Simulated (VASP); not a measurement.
# Mo16P in VASP: a series of runs, part 2 of 2

VASP 6.6.1.

**3. Single point, PBE**

Contents of INCAR:

```
  PREC = Accurate
  ENCUT = 520
  EDIFF = 1E-6
  ISMEAR = 0
  SIGMA = 0.15
  LREAL = Auto
  LASPH = T
  NELM = 80
  ALGO = Normal
  ISIF = 2
  LWAVE = F
  LCHARG = F
  GGA = PE
  NBANDS = 128
```

Contents of KPOINTS:

```
regular mesh
0
Gamma
  3 3 1
```

Contents of POSCAR:

```
Mo16P
1.0
    6.3000000000      0.0000000000      0.0000000000
    0.0000000000      6.3000000000      0.0000000000
    0.0000000000      0.0000000000     15.7250000000
Mo P
16 1
Direct
    0.2500000000      0.2500000000      0.0635930048
    0.7500000000      0.2500000000      0.0635930048
    0.2500000000      0.7500000000      0.0635930048
    0.7500000000      0.7500000000      0.0635930048
   -0.0003719048      0.0033922222      0.1508567250
    0.4984030159      0.0031903175      0.1508569157
    0.0001450794      0.5029153968      0.1500501113
    0.4981239683      0.5028157143      0.1500371383
    0.2488079365      0.2681457143      0.2587329094
    0.7488111111      0.2627804762      0.2588476312
    0.2488165079      0.7598504762      0.2604533545
    0.7488088889      0.7591061905      0.2589935135
    0.0028785714      0.0212369841      0.3485215898
    0.4927814286      0.0206041270      0.3484551351
   -0.0091179365      0.5181574603      0.3481380604
    0.5064263492      0.5184884127      0.3481638156
    0.7479431746      0.8279715873      0.4325334817
```

Potentials or basis: VASP PAW PBE potentials, release 64 (Mo_sv, P).

Run with:

```console
$ cat potpaw_PBE.64/Mo_sv/POTCAR potpaw_PBE.64/P/POTCAR > POTCAR
$ mpirun -np 1 vasp_std > vasp.out
```

OUTCAR:

```text
PREC = Accurate
   ENCUT = 520
   EDIFF = 1E-6
   ISMEAR = 0
   LREAL = Auto
   LASPH = T
   NELM = 80
   ISIF = 2
   GGA = PE

 ion  position               nearest neighbor table
   1  0.250  0.250  0.064-   6 2.60   5 2.60   8 2.61   7 2.62   9 3.07   3 3.15   2 3.15   3 3.15
                             2 3.15
   2  0.750  0.250  0.064-   5 2.60   6 2.61   7 2.62   8 2.63  10 3.07   4 3.15   1 3.15   4 3.15
                             1 3.15
   3  0.250  0.750  0.064-   8 2.59   7 2.60   6 2.62   5 2.63  11 3.10   4 3.15   1 3.15   1 3.15
                             4 3.15
   4  0.750  0.750  0.064-   7 2.60   8 2.61   5 2.63   6 2.63  12 3.07   3 3.15   2 3.15   2 3.15
                             3 3.15
   5  1.000  0.003  0.151-   2 2.60   1 2.60   4 2.63   3 2.63  12 2.79  11 2.79  10 2.84   9 2.85
                            13 3.11   6 3.14   7 3.15   7 3.15   6 3.16
   6  0.498  0.003  0.151-   1 2.60   2 2.61   3 2.62   4 2.63  12 2.78  11 2.79  10 2.84   9 2.85
                            14 3.11   5 3.14   8 3.15   8 3.15   5 3.16
   7  0.000  0.503  0.150-   3 2.60   4 2.60   1 2.62   2 2.62   9 2.75  10 2.78  12 2.84  11 2.84
                            15 3.12   8 3.14   5 3.15   5 3.15   8 3.16
   8  0.498  0.503  0.150-   3 2.59   4 2.61   1 2.61   2 2.63   9 2.75  10 2.78  12 2.83  11 2.85
                            16 3.12   7 3.14   6 3.15   6 3.15   7 3.16
   9  0.249  0.268  0.259-  14 2.60  13 2.61  15 2.66  16 2.66   7 2.75   8 2.75   5 2.85   6 2.85
                             1 3.07  11 3.10  10 3.15  10 3.15  11 3.20
  10  0.749  0.263  0.259-  13 2.62  15 2.62  16 2.63  14 2.63   8 2.78   7 2.78   6 2.84   5 2.84
                             2 3.07  12 3.13   9 3.15   9 3.15  12 3.17
  11  0.249  0.760  0.260-  16 2.62  15 2.62  14 2.64  13 2.65   5 2.79   6 2.79   7 2.84   8 2.85
                             3 3.10   9 3.10  12 3.15  12 3.15   9 3.20
  12  0.749  0.759  0.259-  15 2.57  16 2.57  13 2.70  14 2.70  17 2.76   6 2.78   5 2.79   8 2.83
                             7 2.84   4 3.07  10 3.13  11 3.15  11 3.15  10 3.17
  13  0.003  0.021  0.349-  17 2.41   9 2.61  10 2.62  11 2.65  12 2.70  14 3.09   5 3.11  15 3.13
                            15 3.17  14 3.21
  14  0.493  0.021  0.348-  17 2.41   9 2.60  10 2.63  11 2.64  12 2.70  13 3.09   6 3.11  16 3.14
                            16 3.16  13 3.21
  15  0.991  0.518  0.348-  12 2.57  11 2.62  10 2.62   9 2.66  17 2.81  16 3.05   7 3.12  13 3.13
                            13 3.17  16 3.25
  16  0.506  0.518  0.348-  12 2.57  11 2.62  10 2.63   9 2.66  17 2.81  15 3.05   8 3.12  14 3.14
                            14 3.16  15 3.25
[... 184 lines left out ...]
   NGX = 23   NGY = 23   NGZ = 59

 number of electron     229.0000008 magnetization

 Free energy of the ion-electron system (eV)
  ---------------------------------------------------
  ext. energy  EPLUGINS =         0.00000000
  ---------------------------------------------------
  free energy    TOTEN  =      -167.51315074 eV

  energy without entropy =     -167.36878335  energy(sigma->0) =     -167.44096705

 E-fermi :   2.8923     XC(G=0):  -6.9241

 val. band max:        2.8883814263   @ k =   0.0000   0.0000   0.0000
 cond. band min:       2.9557767337   @ k =   0.0000   0.3333   0.0000
 fundamental gap:      0.0673953074
 Fermi energy:         2.8922978115

 k-point     1 :       0.0000    0.0000    0.0000
  band No.  band energies     occupation
      1     -58.0751      2.00000
      2     -57.9589      2.00000
      3     -57.9039      2.00000
      4     -57.8899      2.00000
      5     -57.8890      2.00000
      6     -57.8747      2.00000
[... 634 lines left out ...]
    125       4.1724      0.00000
    126       4.2275      0.00000
 [bands above 126 left out]

------------------------ aborting loop because EDIFF is reached ----------------------------------------

  FORCE on cell =-STRESS in cart. coord.  units (eV):
  Direction    XX          YY          ZZ          XY          YZ          ZX
  --------------------------------------------------------------------------------------
  -------------------------------------------------------------------------------------
  Total       -7.1839022     -8.3258071     -3.4380089     -0.0282323     -4.6948778      0.1834749
  in kB      -18.4416272    -21.3729847     -8.8256321     -0.0724744    -12.0521110      0.4709941
  external PRESSURE =     -16.2134147 kB  Pullay stress =       0.0000000 kB

 VOLUME and BASIS-vectors are now :
 -----------------------------------------------------------------------------
  energy-cutoff  :      520.00
  volume of cell :      624.13
      direct lattice vectors                 reciprocal lattice vectors
     6.300000000  0.000000000  0.000000000     0.158730159  0.000000000  0.000000000
     0.000000000  6.300000000  0.000000000     0.000000000  0.158730159  0.000000000
     0.000000000  0.000000000 15.725000000     0.000000000  0.000000000  0.063593005

 POSITION                                       TOTAL-FORCE (eV/Angst)
 -----------------------------------------------------------------------------------
      1.57500      1.57500      1.00000        -0.015496      0.049362     -0.166425
      4.72500      1.57500      1.00000        -0.013633      0.038992      0.133336
      1.57500      4.72500      1.00000        -0.010172      0.067157      0.156857
      4.72500      4.72500      1.00000        -0.012764      0.169210      0.174279
      6.29766      0.02137      2.37222         0.013566      0.054624      0.039025
      3.13994      0.02010      2.37222        -0.000246      0.057740      0.042037
[... 9 lines left out ...]
      3.19049      3.26648      5.47488         0.091677      0.234231      0.230492
      4.71204      5.21622      6.80159         0.013107     -1.631104     -0.951975
 -----------------------------------------------------------------------------------
    total drift:                                0.000645     -0.000536      0.005366

  FREE ENERGIE OF THE ION-ELECTRON SYSTEM (eV)
  ---------------------------------------------------
  free  energy   TOTEN  =      -167.5131507445 eV

  energy  without entropy=     -167.3687833457  energy(sigma->0) =     -167.44096705
```

Run time: 13 min. Hardware: 1 thread of Intel Xeon 6975P-C (Granite Rapids), shared host; peak memory 0.7 GiB.

Results:

| Property | Result |
| --- | --- |
| Free energy | -167.5132 eV |
| Largest force | 1.889 eV/Å |
| Band gap on the k mesh | zero (an odd number of electrons rules out a gap without spin polarisation) |

Forces in eV/Å, atoms in the order of the input:
```
Mo  -0.015  0.049 -0.166
Mo  -0.014  0.039  0.133
Mo  -0.010  0.067  0.157
Mo  -0.013  0.169  0.174
Mo   0.014  0.055  0.039
Mo   0.000  0.058  0.042
Mo   0.020  0.030  0.085
Mo  -0.004  0.031  0.089
Mo  -0.002  0.049 -0.035
Mo  -0.007  0.089  0.040
Mo  -0.005  0.125 -0.020
Mo  -0.002  0.120 -0.026
Mo   0.130  0.131 -0.010
Mo  -0.100  0.147 -0.011
Mo  -0.096  0.239  0.231
Mo   0.092  0.234  0.230
P    0.013 -1.631 -0.952
```

Levels at points of the mesh, in eV from the Fermi level:
| k point | band 109 | band 110 | band 111 | band 112 | band 113 | band 114 | band 115 | band 116 | band 117 | band 118 |
| --- | --- | --- | --- | --- | --- | --- | --- | --- | --- | --- |
| (0.00, 0.00, 0.00) | -0.32 | -0.27 | -0.17 | -0.08 | 0.00 | 0.07 | 0.12 | 0.62 | 0.89 | 0.90 |

Caveat: there is no dipole correction, which matters where the two faces differ.

**4. Single point, PBE**

Contents of INCAR:

```
SYSTEM = Mo16P
ALGO     = Normal         ! electronic algorithm
EDIFF    = 1E-7           ! SCF threshold, eV
ENCUT    = 520            ! plane-wave cutoff, eV
GGA      = PE             ! functional
ISIF     = 2              ! what is computed and relaxed
ISMEAR   = 0              ! smearing method
LASPH    = .TRUE.         ! aspherical terms in the spheres
LCHARG   = .FALSE.        ! write CHGCAR
LREAL    = Auto         
LWAVE    = .FALSE.        ! write WAVECAR
NBANDS   = 128            ! bands
NELM     = 60             ! most SCF steps
PREC     = Accurate       ! precision mode
SIGMA    = 0.15           ! smearing width, eV
```

Contents of KPOINTS:

```
k-points
0
G
  3 3 1
  0 0 0
```

Contents of POSCAR:

```
Mo16P
1.0
    6.3000000000      0.0000000000      0.0000000000
    0.0000000000      6.3000000000      0.0000000000
    0.0000000000      0.0000000000     15.7250000000
Mo P
16 1
Direct
    0.2500000000      0.2500000000      0.0635930048
    0.7500000000      0.2500000000      0.0635930048
    0.2500000000      0.7500000000      0.0635930048
    0.7500000000      0.7500000000      0.0635930048
   -0.0006230159      0.0009226984      0.1505783784
    0.4988552381      0.0007517460      0.1505701749
   -0.0003912698      0.5015825397      0.1488813355
    0.4987615873      0.5015339683      0.1488468680
    0.2489244444      0.2655533333      0.2587253418
    0.7489041270      0.2579096825      0.2574015898
    0.2487949206      0.7535831746      0.2602394913
    0.7488742857      0.7540288889      0.2589868362
   -0.0027169841      0.0140352381      0.3493499523
    0.4983249206      0.0133998413      0.3491965024
   -0.0035939683      0.5058039683      0.3443514785
    0.5016361905      0.5063342857      0.3442764388
    0.7477761905      0.9099204762      0.4518333863
```

Run with:

```console
$ cat potpaw_PBE.64/Mo_sv/POTCAR potpaw_PBE.64/P/POTCAR > POTCAR
$ mpirun -np 1 vasp_std > vasp.out
```

It took 17 min on 1 thread of Intel Xeon 6975P-C (Granite Rapids), shared host; peak memory 0.69 GiB.

The run converged. Its results:

```
Free energy            : -166.4342 eV
Largest force          : 1.020 eV/Å
Band gap on the k mesh : zero (an odd number of electrons rules out a gap without spin polarisation)
```

Forces on the atoms (eV/Å):
```
Mo  -0.013 -0.041 -0.124
Mo  -0.013 -0.015  0.036
Mo  -0.015  0.091  0.015
Mo  -0.012  0.135  0.122
Mo   0.006  0.011  0.031
Mo   0.010  0.013  0.034
Mo   0.007  0.017  0.044
Mo   0.010  0.016  0.046
Mo  -0.002  0.086 -0.060
Mo  -0.006  0.069 -0.024
Mo  -0.005  0.111 -0.016
Mo  -0.002  0.064  0.019
Mo   0.123  0.143 -0.020
Mo  -0.086  0.152 -0.021
Mo  -0.050  0.064  0.099
Mo   0.045  0.063  0.107
P    0.004 -0.979 -0.288
```

Levels at points of the mesh, in eV from the Fermi level:
| k point | band 109 | band 110 | band 111 | band 112 | band 113 | band 114 | band 115 | band 116 | band 117 | band 118 |
| --- | --- | --- | --- | --- | --- | --- | --- | --- | --- | --- |
| (0.00, 0.00, 0.00) | -0.33 | -0.29 | -0.19 | -0.11 | -0.02 | 0.11 | 0.47 | 0.72 | 0.77 | 0.89 |

Caveat: there is no dipole correction, which matters where the two faces differ.

**5. The runs side by side**

```csv
cell,gap on the mesh (eV),largest force (eV/Å)
"as given, atomic positions A",none,1.88
"as given, atomic positions B",none,1.89
"as given, atomic positions C",none,1.02
```

Alike in all rows: task single point; level PBE; potentials or basis VASP PAW PBE potentials, release 64 (Mo_sv, P); no spin polarisation; k mesh 3 × 3 × 1; cutoff (eV) 520; smearing gaussian 0.15 eV.

Caveats: there is no dipole correction, which matters where the two faces differ.

Total energies depend on the potentials used, so only differences within one code and one set of settings carry meaning.

The gap in the log of VASP goes by the Fermi energy; the results here count the filled bands.